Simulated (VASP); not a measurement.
CsH, 4 atoms in the cell. Symmetry: P6_3/mmc, No. 194, hexagonal system. Conventional cell: a = 5.339 Å, b = 5.339 Å, c = 6.352 Å, α = 90.00°, β = 90.00°, γ = 120.00°. Cs (site symmetry -6m2) has 5 H at 3.08 to 3.18 Å within 4.1 Å. H (site symmetry -6m2) has 5 Cs at 3.08 to 3.18 Å within 4.1 Å. 

| Item | Value |
| --- | --- |
| Program | VASP 6.6.1 |
| Task | single point |
| Functional | PBE |
| Potentials or basis | VASP PAW PBE potentials, release 64 (Cs_sv, H) |
| Cutoff | 500 eV |
| k mesh | 6 × 6 × 4 |
| Occupations | gaussian, width 0.01 eV |
| Spin | no spin polarisation |
| Dipole correction | no |
| Further INCAR settings | ALGO = Normal; EDIFF = 1e-06; NBANDS = 18 |

Potentials or basis: VASP PAW PBE potentials, release 64 (Cs_sv, H).

The run is started by

```bash
$ cat potpaw_PBE.64/Cs_sv/POTCAR potpaw_PBE.64/H/POTCAR > POTCAR
$ mpirun -np 1 vasp_std > vasp.out
```

Hardware: 1 thread of Intel(R) Xeon(R) Processor (Emerald Rapids), on a shared host.

Task: How long does it take, and how much memory?

Result: It took 48 s on 1 thread of Intel(R) Xeon(R) Processor (Emerald Rapids), with other jobs on the host, peak memory 0.26 GiB. Counts: scf iterations 15, k points 21.
